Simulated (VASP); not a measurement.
# Mn (Pm-3n) in VASP: notebook

The runs below take Mn through single point, with r2SCAN.

All numbers are computed with VASP 6.6.1; they aren't measurements. Logs are shortened: lines on timing, memory, paths and dates and some standing lists are left out, and cuts for length are marked.

**1. The cell of the first run**

It takes space group Pm-3n (No. 223, cubic). The conventional cell has a = 4.379 Å, b = 4.379 Å, c = 4.379 Å, α = 90.00°, β = 90.00°, γ = 90.00°. Mn (site symmetry m-3) has 12 Mn at 2.45 Å within 3.2 Å. Mn (site symmetry -4m2) has 14 Mn at 2.19 to 2.68 Å within 2.9 Å.

**2. Single point, r2SCAN**

Contents of POSCAR:

```
Mn
1.0
    4.3788381888      0.0000000000      0.0000000000
    0.0000000000      4.3788381888      0.0000000000
    0.0000000000      0.0000000000      4.3788381888
Mn
8
Direct
    0.0000000000      0.0000000000      1.0000000000
    0.5000000000      0.5000000000      0.5000000000
    0.2500000000      0.0000000000      0.5000000000
    0.7500000000      0.0000000000      0.5000000000
    0.5000000000      0.2500000000      1.0000000000
    0.5000000000      0.7500000000      1.0000000000
    1.0000000000      0.5000000000      0.2500000000
    1.0000000000      0.5000000000      0.7500000000
```

Contents of INCAR.step1:

```
ALGO = Normal ; EDIFF = 1E-4
ENCUT = 520 ; GGA = PE
ISMEAR = -1 ; LASPH = True
LCHARG = False ; LREAL = False
LWAVE = True ; NBANDS = 62
NELM = 60 ; PREC = Accurate
SIGMA = 0.1
```

Contents of INCAR.step2:

```
ALGO = Normal ; EDIFF = 1E-7
ENCUT = 520 ; ISIF = 2
ISMEAR = -1 ; ISTART = 1
LASPH = True ; LCHARG = False
LMIXTAU = True ; LREAL = False
LWAVE = False ; METAGGA = R2SCAN
NBANDS = 62 ; NELM = 60
PREC = Accurate ; SIGMA = 0.1
```

Contents of KPOINTS:

```
k-points
0
Gamma
  6 6 6
```

Potentials or basis: VASP PAW PBE potentials, release 64 (Mn_pv).

Launch:

```sh
cat potpaw_PBE.64/Mn_pv/POTCAR > POTCAR
cp INCAR.step1 INCAR
mpirun -np 1 vasp_std > vasp.out
cp INCAR.step2 INCAR
mpirun -np 1 vasp_std > vasp.out
```

OUTCAR:

```text
EDIFF = 1E-7
   ENCUT = 520
   ISIF = 2
   ISMEAR = -1
   ISTART = 1
   LASPH = True
   LREAL = False
   METAGGA = R2SCAN
   NELM = 60
   PREC = Accurate

 ion  position               nearest neighbor table
   1  0.000  0.000  0.000-   3 2.45   4 2.45   5 2.45   6 2.45   7 2.45   8 2.45   3 2.45   4 2.45
                             7 2.45   8 2.45   5 2.45   6 2.45
   2  0.500  0.500  0.500-   3 2.45   4 2.45   5 2.45   6 2.45   7 2.45   8 2.45   5 2.45   6 2.45
                             3 2.45   4 2.45   7 2.45   8 2.45
   3  0.250  0.000  0.500-   4 2.19   4 2.19   1 2.45   1 2.45   2 2.45   2 2.45   8 2.68   5 2.68
                             5 2.68   6 2.68   6 2.68   7 2.68   8 2.68   7 2.68
   4  0.750  0.000  0.500-   3 2.19   3 2.19   1 2.45   1 2.45   2 2.45   2 2.45   8 2.68   5 2.68
                             5 2.68   6 2.68   6 2.68   7 2.68   8 2.68   7 2.68
   5  0.500  0.250  0.000-   6 2.19   6 2.19   1 2.45   2 2.45   2 2.45   1 2.45   8 2.68   4 2.68
                             3 2.68   4 2.68   3 2.68   7 2.68   7 2.68   8 2.68
   6  0.500  0.750  0.000-   5 2.19   5 2.19   1 2.45   2 2.45   2 2.45   1 2.45   8 2.68   4 2.68
                             3 2.68   4 2.68   3 2.68   7 2.68   7 2.68   8 2.68
   7  0.000  0.500  0.250-   8 2.19   8 2.19   1 2.45   2 2.45   1 2.45   2 2.45   3 2.68   4 2.68
                             5 2.68   3 2.68   4 2.68   6 2.68   5 2.68   6 2.68
   8  0.000  0.500  0.750-   7 2.19   7 2.19   1 2.45   2 2.45   1 2.45   2 2.45   3 2.68   4 2.68
                             5 2.68   3 2.68   4 2.68   6 2.68   5 2.68   6 2.68

  LATTYP: Found a simple cubic cell.
 ALAT       =     4.3788381888

  Lattice vectors:

 A1 = (   4.3788381888,   0.0000000000,   0.0000000000)
 A2 = (   0.0000000000,   4.3788381888,   0.0000000000)
 A3 = (   0.0000000000,   0.0000000000,   4.3788381888)

Analysis of symmetry for initial positions (statically):
=====================================================================
 Subroutine PRICEL returns:
 Original cell was already a primitive cell.

 Routine SETGRP: Setting up the symmetry group for a
 simple cubic supercell.

 Subroutine GETGRP returns: Found 48 space group operations
 (whereof 24 operations were pure point group operations)
 out of a pool of 48 trial point group operations.

The static configuration has the point symmetry T_h .
 The point group associated with its full space group is O_h .

Analysis of symmetry for dynamics (positions and initial velocities):
=====================================================================
 Subroutine PRICEL returns:
 Original cell was already a primitive cell.

 Routine SETGRP: Setting up the symmetry group for a
 simple cubic supercell.
[... 122 lines left out ...]
   TEBEG  =    0.0;   TEEND  =   0.0 temperature during run
   PSTRESS=    0.0 pullay stress
   NELECT =     104.0000    total number of electrons
   NUPDOWN=      -1.0000    fix difference up-down
   EMIN   =  10.00;   EMAX   =-10.00  energy-range for DOS
   EFERMI =   0.00;   METHOD = LEGACY
   ISMEAR =    -1;   SIGMA  =   0.10  broadening in eV -4-tet -1-fermi 0-gaus
   EFERMI_NEDOS =   21; number of points for ismear=-14 and -15
   IALGO  =     38    algorithm
   IMIX   =      4    mixing-type and parameters
     AMIX     =   0.40;   BMIX     =  1.00
     AMIX_MAG =   1.60;   BMIX_MAG =  1.00
  volume/ion in A,a.u.               =      10.50        70.82
  Fermi-wavevector in a.u.,A,eV,Ry     =   1.758168  3.322456 42.057715  3.091155
  Thomas-Fermi vector in A             =   2.827379
   LORBIT       =      0    0 simple, 1 ext, 2 COOP (PROOUT), +10 PAW based schemes
   METAGGA = R2SCAN    functional components
   LHFCALC =     F    Hartree Fock is set to
   AEXX    =    0.0000 exact exchange contribution
   IVDW    =     0    specifies the selected vdW correction
   LEPSILON=     F    determine dielectric tensor
   LRPA    =     F    only Hartree local field effects (RPA)
 non-spin polarized calculation
  energy-cutoff  :      520.00
  volume of cell :       83.96
 maximum number of plane-waves:      2301
 NGX is ok and might be reduce to    36
   NGX = 17   NGY = 17   NGZ = 17

 number of electron     103.9999911 magnetization

 Free energy of the ion-electron system (eV)
  ---------------------------------------------------
  ext. energy  EPLUGINS =         0.00000000
  ---------------------------------------------------
  free energy    TOTEN  =      -114.60812560 eV

  energy without entropy =     -114.21487121  energy(sigma->0) =     -114.41149840

 E-fermi :  10.9830     XC(G=0): -15.5593

 val. band max:       10.9735104145   @ k =   0.1667   0.0000   0.0000
 cond. band min:      10.9901140631   @ k =   0.1667   0.1667   0.0000
 fundamental gap:      0.0166036486
 Fermi energy:        10.9830345615

 k-point     1 :       0.0000    0.0000    0.0000
  band No.  band energies     occupation
      1     -39.8216      2.00000
      2     -39.8216      2.00000
      3     -39.7161      2.00000
      4     -39.4456      2.00000
      5     -39.4456      2.00000
      6     -39.4456      2.00000
[... 1289 lines left out ...]
     61      12.2285      0.00001
     62      12.2285      0.00001

------------------------ aborting loop because EDIFF is reached ----------------------------------------

  FORCE on cell =-STRESS in cart. coord.  units (eV):
  Direction    XX          YY          ZZ          XY          YZ          ZX
  --------------------------------------------------------------------------------------
  -------------------------------------------------------------------------------------
  Total        0.2360146      0.2360146      0.2360146      0.0000000     -0.0000000     -0.0000000
  in kB        4.5037352      4.5037352      4.5037352      0.0000000     -0.0000000     -0.0000000
  external PRESSURE =       4.5037352 kB  Pullay stress =       0.0000000 kB

 VOLUME and BASIS-vectors are now :
 -----------------------------------------------------------------------------
  energy-cutoff  :      520.00
  volume of cell :       83.96
      direct lattice vectors                 reciprocal lattice vectors
     4.378838189  0.000000000  0.000000000     0.228371079  0.000000000  0.000000000
     0.000000000  4.378838189  0.000000000     0.000000000  0.228371079  0.000000000
     0.000000000  0.000000000  4.378838189     0.000000000  0.000000000  0.228371079

 POSITION                                       TOTAL-FORCE (eV/Angst)
 -----------------------------------------------------------------------------------
      0.00000      0.00000      0.00000        -0.000000      0.000000      0.000000
      2.18942      2.18942      2.18942        -0.000000      0.000000      0.000000
      1.09471      0.00000      2.18942        -0.000000     -0.000000     -0.000000
      3.28413      0.00000      2.18942         0.000000     -0.000000      0.000000
      2.18942      1.09471      0.00000        -0.000000     -0.000000     -0.000000
      2.18942      3.28413      0.00000         0.000000      0.000000      0.000000
      0.00000      2.18942      1.09471         0.000000      0.000000     -0.000000
      0.00000      2.18942      3.28413         0.000000      0.000000      0.000000
 -----------------------------------------------------------------------------------
    total drift:                                0.000000      0.000000     -0.000000

  FREE ENERGIE OF THE ION-ELECTRON SYSTEM (eV)
  ---------------------------------------------------
  free  energy   TOTEN  =      -114.6081256000 eV

  energy  without entropy=     -114.2148712054  energy(sigma->0) =     -114.41149840
```

OUTCAR.step1:

```text
EDIFF = 1E-4
   ENCUT = 520
   GGA = PE
   ISMEAR = -1
   LASPH = True
   LREAL = False
[... 1546 lines left out ...]
      2.18942      3.28413      0.00000        -0.000000     -0.000000     -0.000000
      0.00000      2.18942      1.09471         0.000000      0.000000      0.000000
      0.00000      2.18942      3.28413         0.000000      0.000000     -0.000000
 -----------------------------------------------------------------------------------
    total drift:                                0.000000      0.000000     -0.000000

  FREE ENERGIE OF THE ION-ELECTRON SYSTEM (eV)
  ---------------------------------------------------
  free  energy   TOTEN  =       -71.7454810278 eV

  energy  without entropy=      -71.3358002943  energy(sigma->0) =      -71.54064066
```

OSZICAR.step1:

```text
N       E                     dE             d eps       ncg     rms          rms(c)
DAV:   1     0.144477558853E+04    0.14448E+04   -0.57556E+04  2584   0.240E+03
DAV:   2     0.556547125431E+02   -0.13891E+04   -0.13597E+04  2480   0.689E+02
DAV:   3    -0.774191002250E+02   -0.13307E+03   -0.12639E+03  3134   0.212E+02
DAV:   4    -0.843925272077E+02   -0.69734E+01   -0.66058E+01  3160   0.429E+01
DAV:   5    -0.846284013599E+02   -0.23587E+00   -0.23332E+00  3006   0.802E+00    0.389E+01
DAV:   6    -0.735518542903E+02    0.11077E+02   -0.10688E+02  2832   0.706E+01    0.184E+01
DAV:   7    -0.901462227079E+02   -0.16594E+02   -0.15419E+02  3364   0.716E+01    0.555E+01
DAV:   8    -0.716330824615E+02    0.18513E+02   -0.77605E+01  3388   0.503E+01    0.833E+00
DAV:   9    -0.717933779207E+02   -0.16030E+00   -0.55807E+00  3282   0.124E+01    0.247E+00
DAV:  10    -0.718003953325E+02   -0.70174E-02   -0.70563E-01  3234   0.679E+00    0.367E+00
DAV:  11    -0.717577584082E+02    0.42637E-01   -0.99636E-02  3444   0.287E+00    0.179E+00
DAV:  12    -0.717458949035E+02    0.11864E-01   -0.48152E-02  3348   0.162E+00    0.473E-01
DAV:  13    -0.717459253396E+02   -0.30436E-04   -0.30528E-03  2870   0.392E-01    0.367E-01
DAV:  14    -0.717455885030E+02    0.33684E-03   -0.55982E-03  3412   0.584E-01    0.159E-01
DAV:  15    -0.717454874260E+02    0.10108E-03   -0.10047E-03  2828   0.274E-01    0.433E-02
DAV:  16    -0.717454810278E+02    0.63982E-05   -0.21959E-05  1522   0.425E-02
   1 F= -.71745481E+02 E0= -.71540641E+02  d E =-.409681E+00
```

Wall time 8.1 min (1 thread of Intel Xeon Platinum 8259CL at 2.50GHz (Skylake/Cascade Lake), shared host); peak memory 0.24 GiB.

Results:

```
Free energy            : -114.6081 eV
Pressure               : 0.5 GPa
Band gap on the k mesh : zero (band 52 reaches 11.14 eV, above the bottom of band 53 at 10.83 eV)
```

Caveat: the PAW data sets were made with another functional, which shifts forces and pressure a little; the run has no spin polarisation.

**3. Single point, r2SCAN**

POSCAR is that of step 2.

Contents of INCAR.step1:

```
SYSTEM = Mn
PREC = Accurate ; ENCUT = 520
ISMEAR = -1 ; SIGMA = 0.1
LREAL = .False. ; LASPH = .True.
NELM = 80 ; NBANDS = 62
GGA = PE ; ALGO = Normal
EDIFF = 1E-4 ; LWAVE = .True.
LCHARG = .False.
```

Contents of INCAR.step2:

```
SYSTEM = Mn
PREC = Accurate ; ENCUT = 520
EDIFF = 1E-6 ; ISMEAR = -1
SIGMA = 0.1 ; LREAL = .False.
LASPH = .True. ; NELM = 80
ALGO = Normal ; ISIF = 2
LWAVE = .False. ; LCHARG = .True.
METAGGA = R2SCAN ; LMIXTAU = .True.
LELF = .True. ; LVHAR = .True.
NBANDS = 62 ; ISTART = 1
```

Contents of KPOINTS:

```
Automatic mesh
0
Gamma
  8 8 8
  0 0 0
```

Potentials or basis: VASP PAW PBE potentials, release 64 (Mn_pv).

Launch:

```sh
cat potpaw_PBE.64/Mn_pv/POTCAR > POTCAR
cp INCAR.step1 INCAR
mpirun -np 1 vasp_std > vasp.out
cp INCAR.step2 INCAR
mpirun -np 1 vasp_std > vasp.out
```

It took 13 min on 1 thread of Intel Xeon Platinum 8259CL at 2.50GHz (Skylake/Cascade Lake), shared host; peak memory 0.29 GiB.

It converged, with:

| Property | Result |
| --- | --- |
| Free energy | -114.5644 eV |
| Pressure | 0.7 GPa |
| Band gap on the k mesh | zero (band 52 reaches 11.21 eV, above the bottom of band 53 at 10.78 eV) |

Levels at points of the mesh, in eV from the Fermi level:
```csv
k point,band 49,band 50,band 51,band 52,band 53,band 54,band 55,band 56
"(0.00, 0.00, 0.00)",-1.12,0.04,0.04,0.04,0.06,0.06,0.06,0.31
"(0.50, 0.00, 0.00)",-0.51,-0.51,-0.44,-0.44,-0.15,-0.15,0.39,0.39
"(0.50, 0.50, 0.00)",-0.81,-0.81,-0.65,-0.18,0.22,0.45,0.46,0.61
"(0.50, 0.50, 0.50)",-0.10,-0.10,-0.10,-0.10,-0.10,-0.10,0.99,0.99
```

Caveat: the PAW data sets were made with another functional, which shifts forces and pressure a little; the run has no spin polarisation.
